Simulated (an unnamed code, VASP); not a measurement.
## InGaAs2: VASP beside the unnamed code

Contents of POSCAR:

```
InGaAs2
1.0
    4.2095924046      0.0000000000      0.0000000000
    0.0000000000      4.1559802593      0.0000000000
    0.0000000000      0.0000000000      5.9135166472
Ga As In
1 2 1
Direct
    0.0000000000      0.0000000000     -0.0007113349
    0.0000000000      0.5000000000      0.2310868894
    0.5000000000      0.0000000000      0.7706955734
    0.5000000000      0.5000000000      0.4989288720
```

INCAR.step1

```
SYSTEM = InGaAs2
ALGO = Normal
EDIFF = 1E-5
ENCUT = 560
GGA = PE
GGA_COMPAT = .FALSE.
ISMEAR = -1
LASPH = .TRUE.
LCHARG = .FALSE.
LREAL = .FALSE.
LWAVE = .TRUE.
NBANDS = 36
NELM = 120
PREC = Accurate
SIGMA = 0.02
```

File INCAR.step2:

```
SYSTEM = InGaAs2
ALGO = Normal
EDIFF = 1E-6
ENCUT = 560
GGA_COMPAT = .FALSE.
ISIF = 2
ISMEAR = -1
ISTART = 1
LASPH = .TRUE.
LCHARG = .TRUE.
LELF = .TRUE.
LMIXTAU = .TRUE.
LREAL = .FALSE.
LVHAR = .TRUE.
LWAVE = .FALSE.
METAGGA = R2SCAN
NBANDS = 36
NELM = 120
PREC = Accurate
SIGMA = 0.02
```

File KPOINTS:

```
k-points
0
G
  6 6 4
  0 0 0
```

Input for the unnamed code:

```yaml
crystal:
  lattice:
    - [4.2095924046, 0.0, 0.0]
    - [0.0, 4.1559802593, 0.0]
    - [0.0, 0.0, 5.9135166472]
  atoms:
    - { symbol: Ga, position: [0.0, 0.0, -0.0007113349] }
    - { symbol: As, position: [0.0, 0.5, 0.2310868894] }
    - { symbol: In, position: [0.5, 0.5, 0.498928872] }
    - { symbol: As, position: [0.5, 0.0, 0.7706955734] }
kpoints:
  mp_grid: { grid: [6, 6, 4] }
  band_path:
    path:
      - [0.0, 0.0, 0.0]
      - [0.0, 0.5, 0.0]
      - [0.5, 0.5, 0.0]
      - [0.0, 0.0, 0.5]
      - [0.0, 0.5, 0.5]
      - [0.5, 0.5, 0.5]
    npoints: 1
hamiltonian:
  xc: r2scan
scf:
  occupations: { method: fermi_dirac, width: 0.02 }
  n_extra_bands: 5
output:
  forces: true
  stress: true
  eigenvalues: true
```

Change from the starting cell: uniaxial x strain +1.3%.

Alike in both runs: task single point; functional r2SCAN; k mesh 6 × 6 × 4; occupations fermi-dirac, width 0.02 eV; no spin polarisation.

```csv
,VASP,unnamed code
version,VASP 6.6.1,unnamed code
potentials or method,"VASP PAW PBE potentials, release 64 (Ga_d, As_d, In_d)","plane waves, PAW"
plane-wave cutoff (eV),560,500
valence electrons in the cell,56,56
```

|  | VASP | unnamed code | unnamed code less VASP |
| --- | --- | --- | --- |
| pressure (GPa) | -0.9 | -0.8 | +0.04 |
| rms of the force components (eV/Å) | 0.003 | 0.000 | -0.0031 |

VASP's potentials were made for PBE, not for r2SCAN.
